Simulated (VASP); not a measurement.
Here is a VASP 6.6.1 calculation.

File INCAR:

```
SYSTEM = Sb
PREC = Accurate ; ENCUT = 520
EDIFF = 1E-6 ; ISMEAR = -1
SIGMA = 0.1 ; LREAL = .False.
LASPH = .True. ; NELM = 80
ALGO = Normal ; ISIF = 2
LWAVE = .False. ; LCHARG = .True.
GGA = RE ; LELF = .True.
LVHAR = .True. ; NBANDS = 18
```

The input KPOINTS:

```
Automatic mesh
0
Gamma
  14 14 4
  0 0 0
```

POSCAR

```
Sb
1.0
    3.2198799038      0.0000000000      0.0000000000
   -1.6099399519      2.7884977938      0.0000000000
    0.0000000000      0.0000000000     10.9318894195
Sb
4
Direct
    0.0000000000      0.0000000000      1.0000000000
    0.0000000000      0.0000000000      0.5000000000
    0.3333333333      0.6666666667      0.2500000000
    0.6666666667      0.3333333333      0.7500000000
```

Potentials or basis: VASP PAW PBE potentials, release 64 (Sb).

Launch:

```sh
$ cat potpaw_PBE.64/Sb/POTCAR > POTCAR
$ mpirun -np 1 vasp_std > vasp.out
```

**Question.** Predict the pressure.

**Answer.** 9.5 GPa.

**Question.** What does it give for the band gap on the k mesh?

**Answer.** Zero (bands 10 and 11 overlap by 7.86 eV).

Stress tensor (GPa, compression positive):
```
9.92 0.00 0.00
0.00 9.92 0.00
0.00 0.00 8.73
```

Caveat: the cell stands under pressure; the PAW data sets were made with another functional, which shifts forces and pressure a little; spin-orbit coupling is left out, which moves the levels of the heavy elements.

Run time: the revPBE single point behind this (4 atoms in its input) took 42 s on one MPI rank of AMD EPYC 9R45 (Zen 5). The host was shared with other jobs, which can slow a run.
